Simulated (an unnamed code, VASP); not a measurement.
## Two plane-wave programs on SrTiO3

Contents of INCAR:

```
SYSTEM = SrTiO3
PREC = Accurate ; ENCUT = 520
EDIFF = 1E-7 ; ISMEAR = 0
SIGMA = 0.05 ; LREAL = .False.
LASPH = .True. ; NELM = 60
ALGO = Normal ; ISIF = 2
LWAVE = .False. ; LCHARG = .False.
GGA = PE ; NBANDS = 51
```

The input KPOINTS:

```
regular mesh
0
Gamma
  6 6 6
  0 0 0
```

POSCAR

```
SrTiO3
1.0
   -3.9364035682      0.0000000000     -3.9364035682
    0.0000000000     -3.9364035682     -3.9364035682
   -3.9364035682     -3.9364035682      0.0000000000
Sr Ti O
2 2 6
Direct
   -0.0046883245     -0.0046883245      0.0046883245
    0.4953116755      0.4953116755      0.5046883245
    0.2282061998      0.2282061998      0.2717938002
    0.7282061998      0.7282061998      0.7717938002
    0.0289276438      0.5289276438     -0.0289276438
    0.5289276438      0.0289276438      0.4710723562
    0.0289276438      0.5289276438      0.4710723562
    0.5289276438      0.0289276438     -0.0289276438
    0.0330250691      0.0330250691      0.4669749309
    0.5330250691      0.5330250691     -0.0330250691
```

Input for the unnamed code:

```yaml
crystal:
  lattice:
    - [-3.9364035682, 0.0, -3.9364035682]
    - [0.0, -3.9364035682, -3.9364035682]
    - [-3.9364035682, -3.9364035682, 0.0]
  atoms:
    - { symbol: Sr, position: [-0.0046883245, -0.0046883245, 0.0046883245] }
    - { symbol: Sr, position: [0.4953116755, 0.4953116755, 0.5046883245] }
    - { symbol: Ti, position: [0.2282061998, 0.2282061998, 0.2717938002] }
    - { symbol: Ti, position: [0.7282061998, 0.7282061998, 0.7717938002] }
    - { symbol: O, position: [0.0289276438, 0.5289276438, -0.0289276438] }
    - { symbol: O, position: [0.5289276438, 0.0289276438, 0.4710723562] }
    - { symbol: O, position: [0.0289276438, 0.5289276438, 0.4710723562] }
    - { symbol: O, position: [0.5289276438, 0.0289276438, -0.0289276438] }
    - { symbol: O, position: [0.0330250691, 0.0330250691, 0.4669749309] }
    - { symbol: O, position: [0.5330250691, 0.5330250691, -0.0330250691] }
basis:
  ecutwfc: 420
kpoints:
  mp_grid: { grid: [6, 6, 6] }
hamiltonian:
  xc: pbe
scf:
  occupations: { method: gaussian, width: 0.05 }
output:
  forces: true
  stress: true
  eigenvalues: true
```

Change from the starting cell: mode 1 (-138.1 1/cm) frozen in, largest displacement -0.260 Å.

Alike in both runs: task single point; functional PBE; k mesh 6 × 6 × 6; occupations gaussian, width 0.05 eV; no spin polarisation.

```csv
,VASP,unnamed code
version,VASP 6.6.1,unnamed code
potentials or method,"VASP PAW PBE potentials, release 64 (Sr_sv, Ti_sv, O)","scalar-relativistic, plane waves, PAW"
plane-wave cutoff (eV),520,420
valence electrons in the cell,80,80
```

VASP gave:

* gap on the k mesh at the Fermi level (eV): 2.18
* least direct gap on the mesh (eV): 2.18
* pressure (GPa): 17.0
* traceless stress, the component that is largest in VASP (GPa): 28.78
* rms of the force components (eV/Å): 3.982

Task: Estimate the unnamed code's values.

Result: gap on the k mesh at the Fermi level (eV): 2.22; least direct gap on the mesh (eV): 2.22; pressure (GPa): 15.7; traceless stress, the component that is largest in VASP (GPa): 26.98; rms of the force components (eV/Å): 3.712.

Atom by atom the forces differ by 0.271 eV/Å (rms over components).

How long it took:

|  | unnamed code | VASP |
| --- | --- | --- |
| wall time | 4.5 s | not given |
| run on | 2 threads | 1 core |
| processor | Intel Xeon 6975P-C (Granite Rapids) | Intel Xeon Platinum 8488C (Sapphire Rapids) |
| launch command | `dft run input.yaml --threads 2 --pin off --max-ram 5120MiB --backend cpu --events-out ev --progress --plain --runs-dir out` | `mpirun -np 1 vasp_std > vasp.out` |

Each time is that of a single run on a host shared with other jobs, which can slow it. A time includes anything else that the run computed. The unnamed code was a development build.
